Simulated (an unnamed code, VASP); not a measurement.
## Si31C35: VASP beside the unnamed code

```
C Si
1.0
     8.75908    0.00000    0.00000
     0.00000    8.75908    0.00000
     0.00000    0.00000    8.75908
C Si
35 31
Direct
  0.00000 0.92316 0.00000
  0.15179 0.14811 0.15179
  0.12221 0.12299 0.62798
  0.12805 0.61766 0.12805
  0.12479 0.62350 0.62446
  0.62798 0.12299 0.12221
  0.62052 0.12498 0.62052
  0.62446 0.62350 0.12479
  0.62351 0.62551 0.62351
  0.12727 0.37836 0.38208
  0.12463 0.37322 0.87537
  0.12580 0.87359 0.37469
  0.11637 0.85279 0.88363
  0.62569 0.37462 0.37431
  0.61792 0.37836 0.87273
  0.62865 0.87483 0.37135
  0.62531 0.87359 0.87420
  0.37948 0.12498 0.37948
  0.37202 0.12299 0.87779
  0.37649 0.62551 0.37649
  0.37554 0.62350 0.87521
  0.87779 0.12299 0.37202
  0.84821 0.14811 0.84821
  0.87521 0.62350 0.37554
  0.87195 0.61766 0.87195
  0.38208 0.37836 0.12727
  0.37431 0.37462 0.62569
  0.37469 0.87359 0.12580
  0.37135 0.87483 0.62865
  0.87537 0.37322 0.12463
  0.87273 0.37836 0.61792
  0.88363 0.85279 0.11637
  0.87420 0.87359 0.62531
  0.05208 0.07358 0.05208
  0.94792 0.07358 0.94792
  0.00000 0.99806 0.50000
  0.00000 0.49797 0.00000
  0.00000 0.50221 0.50000
  0.50000 0.99806 0.00000
  0.50000 0.99856 0.50000
  0.50000 0.50221 0.00000
  0.50000 0.49906 0.50000
  0.00263 0.25804 0.25865
  0.99737 0.25804 0.74135
  0.00337 0.74176 0.25201
  0.99663 0.74176 0.74799
  0.50329 0.24818 0.25055
  0.49671 0.24818 0.74945
  0.50147 0.74903 0.24998
  0.49853 0.74903 0.75002
  0.25854 0.99922 0.25854
  0.24083 0.99599 0.75917
  0.25347 0.49804 0.25347
  0.24971 0.49968 0.75029
  0.75917 0.99599 0.24083
  0.74146 0.99922 0.74146
  0.75029 0.49968 0.24971
  0.74653 0.49804 0.74653
  0.25865 0.25804 0.00263
  0.25055 0.24818 0.50329
  0.25201 0.74176 0.00337
  0.24998 0.74903 0.50147
  0.74135 0.25804 0.99737
  0.74945 0.24818 0.49671
  0.74799 0.74176 0.99663
  0.75002 0.74903 0.49853
```

Alike in both runs: functional PBE; k mesh 2 × 2 × 2; no spin polarisation.

The unnamed code relaxed the structure, and its values are those at the end. VASP's run is a single point on that final structure, the one shown.

|  | VASP | unnamed code |
| --- | --- | --- |
| version | VASP 6.6.1 | unnamed code |
| potentials or method | VASP PAW PBE potentials, release 64 (C, Si), cutoff 520 eV | scalar-relativistic, plane waves, PAW |
| occupations | gaussian, width 0.01 eV | fixed |
| valence electrons in the cell | 264 | 264 |

The unnamed code gave:

| Item | Value |
| --- | --- |
| gap on the k mesh at the Fermi level (eV) | 1.09 |
| least direct gap on the mesh (eV) | 1.52 |
| rms of the force components (eV/Å) | 0.000 |

Task: Estimate VASP's values.

Result: gap on the k mesh at the Fermi level (eV): 1.08; least direct gap on the mesh (eV): 1.51; rms of the force components (eV/Å): 0.011.

The unnamed code's warnings: metallic iterate.

Cost of the runs:

- unnamed code: 67 s of wall time on 8 threads of an Intel Xeon Platinum 8488C (Sapphire Rapids), started by `dft run input.yaml --threads 8 --pin off --max-ram 20480MiB --backend cpu --events-out ev --progress --plain --runs-dir out`.

Each time is that of a single run on a shared host, so it is rough. The unnamed code's time covers its whole relaxation, of 8 steps. The unnamed code was a development build. These times show the scale of the cost.
